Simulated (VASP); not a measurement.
## AlGaN2: single point with LDA

Crystal: AlGaN2.

```
CELL_PARAMETERS angstrom
-3.11529 0.00000 0.00000
0.00000 -3.11529 0.00000
0.00000 0.00000 13.00299
ATOMIC_POSITIONS crystal
Al 0.50000 0.50000 0.12479
Al 0.50000 0.50000 0.46197
Al 0.50000 0.50000 0.79915
Ga 0.00000 0.00000 0.29338
Ga 0.00000 0.00000 0.63056
Ga 0.00000 0.00000 0.96774
N 0.50000 0.00000 0.20573
N 0.50000 0.00000 0.54291
N 0.50000 0.00000 0.88009
N 0.00000 0.50000 0.04385
N 0.00000 0.50000 0.38103
N 0.00000 0.50000 0.71821
```

This cell differs from its parent crystal: the distance across one plane changed.

| Property | Result |
| --- | --- |
| Program | VASP 6.6.1 |
| Task | single point |
| Functional | LDA |
| Potentials or basis | VASP PAW LDA potentials, release 64 (Al, Ga_d, N) |
| Cutoff | 600 eV |
| k mesh | 7 × 7 × 2 |
| Occupations | gaussian, width 0.05 eV |
| Spin | no spin polarisation |
| Dipole correction | no |
| Further INCAR settings | ALGO = Normal; EDIFF = 1e-06; NBANDS = 51 |

| Item | Value |
| --- | --- |
| Pressure | 3.6 GPa |
| Largest force | 2.101 eV/Å |
| Band gap on the k mesh | 3.04 eV |

Forces on the atoms (eV/Å):
```
Al   0.000  0.000  0.411
Al   0.000  0.000  0.140
Al   0.000  0.000  0.115
Ga   0.000  0.000  0.114
Ga   0.000  0.000  0.128
Ga   0.000  0.000 -2.101
N    0.000  0.000 -0.180
N    0.000  0.000 -0.165
N    0.000  0.000 -0.244
N    0.000  0.000  1.991
N    0.000  0.000 -0.104
N    0.000  0.000 -0.106
```

Stress tensor (GPa, compression positive):
```
1.86 0.00 0.00
0.00 4.61 0.00
0.00 0.00 4.19
```

Levels at points of the mesh, in eV from the valence-band top:
```
           k point  band 35  band 36  band 37  band 38  band 39  band 40  band 41  band 42  band 43  band 44
(0.00, 0.00, 0.00)    -0.72    -0.61    -0.21    -0.06     0.00     3.04     3.32     4.43     4.46     4.95
(0.00, 0.00, 0.50)    -0.69    -0.41    -0.33    -0.15    -0.10     3.35     3.51     3.85     4.09     5.28
```

Run time: 6.4 min on 1 thread of Oxide Virtual Turin-like Processor, on a shared host, peak memory 0.32 GiB.

Caveat: the cell differs from its parent crystal (the distance across one plane changed); the cell stands under pressure; forces of over 1 eV/Å act on the atoms, so gaps and moduli don't describe the material at rest. A k mesh can miss the band edges.
